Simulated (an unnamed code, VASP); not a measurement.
**BeSiSb2: VASP beside the unnamed code**

POSCAR

```
BeSiSb2
1.0
    4.1218505758      0.0000000000      0.0000000000
    0.0000000000      4.1218505758      0.0000000000
    0.0000000000      0.0000000000      5.7792125733
Be Sb Si
1 2 1
Direct
    0.0000000000      0.0000000000      0.0000000000
    0.0000000000      0.5000000000      0.2262088293
    0.5000000000      0.0000000000      0.7737911707
    0.5000000000      0.5000000000      0.5000000000
```

Contents of INCAR.step1:

```
PREC     = Accurate       # precision mode
ENCUT    = 520            # plane-wave cutoff, eV
EDIFF    = 1E-5           # SCF threshold, eV
ISMEAR   = 0              # smearing method
SIGMA    = 0.01           # smearing width, eV
LREAL    = False          # projectors in reciprocal space
LASPH    = True           # aspherical terms in the spheres
NELM     = 80             # most SCF steps
ALGO     = Normal         # electronic algorithm
ISIF     = 2              # what is computed and relaxed
LWAVE    = True           # write WAVECAR
GGA      = PE             # functional
NBANDS   = 16             # bands
```

INCAR.step2

```
PREC     = Accurate       # precision mode
ENCUT    = 520            # plane-wave cutoff, eV
EDIFF    = 1E-7           # SCF threshold, eV
ISMEAR   = 0              # smearing method
SIGMA    = 0.01           # smearing width, eV
LREAL    = False          # projectors in reciprocal space
LASPH    = True           # aspherical terms in the spheres
NELM     = 80             # most SCF steps
ALGO     = Normal         # electronic algorithm
ISIF     = 2              # what is computed and relaxed
LWAVE    = False          # write WAVECAR
LCHARG   = True           # write CHGCAR
GGA      = PE             # functional
LHFCALC  = True           # exact exchange
AEXX     = 0.25           # exact-exchange fraction
PRECFOCK = Normal       
LELF     = True           # ELF
LVHAR    = True         
ISTART   = 1            
NBANDS   = 16             # bands
```

Contents of KPOINTS:

```
Automatic mesh
0
Gamma
  4 4 4
```

Input for the unnamed code:

```yaml
crystal:
  lattice:
    - [4.1218505758, 0.0, 0.0]
    - [0.0, 4.1218505758, 0.0]
    - [0.0, 0.0, 5.7792125733]
  atoms:
    - { symbol: Be, position: [0.0, 0.0, 0.0] }
    - { symbol: Sb, position: [0.0, 0.5, 0.2262088293] }
    - { symbol: Si, position: [0.5, 0.5, 0.5] }
    - { symbol: Sb, position: [0.5, 0.0, 0.7737911707] }
kpoints:
  mp_grid: { grid: [4, 4, 4] }
  band_path:
    path:
      - [0.0, 0.0, 0.0]
      - [0.0, 0.5, 0.0]
      - [0.5, 0.5, 0.0]
      - [0.0, 0.0, 0.5]
      - [0.0, 0.5, 0.5]
      - [0.5, 0.5, 0.5]
    npoints: 1
hamiltonian:
  xc: pbe0
scf:
  occupations: { method: fixed }
  n_extra_bands: 5
output:
  forces: true
  stress: true
  eigenvalues: true
```

Alike in both runs: task single point; functional PBE0; k mesh 4 × 4 × 4; no spin polarisation.

|  | VASP | unnamed code |
| --- | --- | --- |
| version | VASP 6.6.1 | unnamed code |
| potentials or method | VASP PAW PBE potentials, release 64 (Be, Sb, Si) | plane waves, PAW |
| plane-wave cutoff (eV) | 520 | 420 |
| occupations | gaussian, width 0.01 eV | fixed |
| valence electrons in the cell | 16 | 36 |

|  | VASP | unnamed code | unnamed code less VASP |
| --- | --- | --- | --- |
| gap on the k mesh at the Fermi level (eV) | 1.08 | 1.01 | -0.069 |
| pressure (GPa) | -1.2 | -0.6 | +0.60 |
| rms of the force components (eV/Å) | 0.034 | 0.025 | -0.0098 |

VASP's potentials hold 16 valence electrons a cell and the unnamed code's 36, so a difference there can come from the potentials and not from the codes. The unnamed code's warnings: metallic iterate, metallic semilocal start, stress exchange threshold loose, stress scf threshold loose.

Spin-orbit coupling is off throughout.
